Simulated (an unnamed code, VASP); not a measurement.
ScBSbP3 in VASP and in the unnamed code

```
Sc B Sb P
1.0
     4.14457    0.00000    0.00000
     0.00000    4.42705    0.00000
     0.00000    0.00000    6.22512
Sc B Sb P
1 1 1 3
Direct
  0.00000 0.00000 0.00000
  0.00000 0.00000 0.50000
  0.50000 0.00000 0.50000
  0.50000 0.50000 0.70682
  0.50000 0.50000 0.29318
  0.50000 0.50000 0.00000
```

Alike in both runs: task relaxation of cell and atoms; functional PBE; k mesh 4 × 4 × 4; occupations gaussian, width 0.1 eV; no spin polarisation.

|  | VASP | unnamed code |
| --- | --- | --- |
| version | VASP 6.6.1 | unnamed code |
| potentials or method | VASP PAW PBE potentials, release 64 (Sc_sv, B, Sb, P), cutoff 600 eV | scalar-relativistic, plane waves, PAW |
| valence electrons in the cell | 34 | 44 |

VASP gave:

- gap on the k mesh at the Fermi level, each at its own relaxed structure (eV): none
- relaxed volume (Å³/atom): 22.50
- relaxed cell length with the largest relative difference (Å): 4.232

Which values does the unnamed code return?

gap on the k mesh at the Fermi level, each at its own relaxed structure (eV): none; relaxed volume (Å³/atom): 22.45; relaxed cell length with the largest relative difference (Å): 4.220.

A gap of «none» marks a metal or a gap that the smearing closes. VASP's potentials hold 34 valence electrons a cell and the unnamed code's 44, so a difference there can come from the potentials and not from the codes.

The k mesh is coarse, so the values compare programs but aren't converged. Spin-orbit coupling is off throughout. Noted on VASP's run: the volume moved by over 15 %.

How long it took:

|  | VASP | unnamed code |
| --- | --- | --- |
| wall time | not given | 128 s |
| run on | 1 core | 1 thread |
| processor | virtual AMD Turin | Intel Xeon at 2.5 GHz (Skylake/Cascade Lake) |
| launch command | `mpirun -np 1 vasp_std > vasp.out` | `dft run input.yaml --threads 1 --pin off --max-ram 2560MiB --backend cpu --events-out ev --progress --plain --runs-dir out` |

Each time is that of a single run on a host shared with other jobs, which can slow it. The unnamed code's time covers its whole relaxation, of 9 steps. The unnamed code was a development build. These times show the scale of the cost.
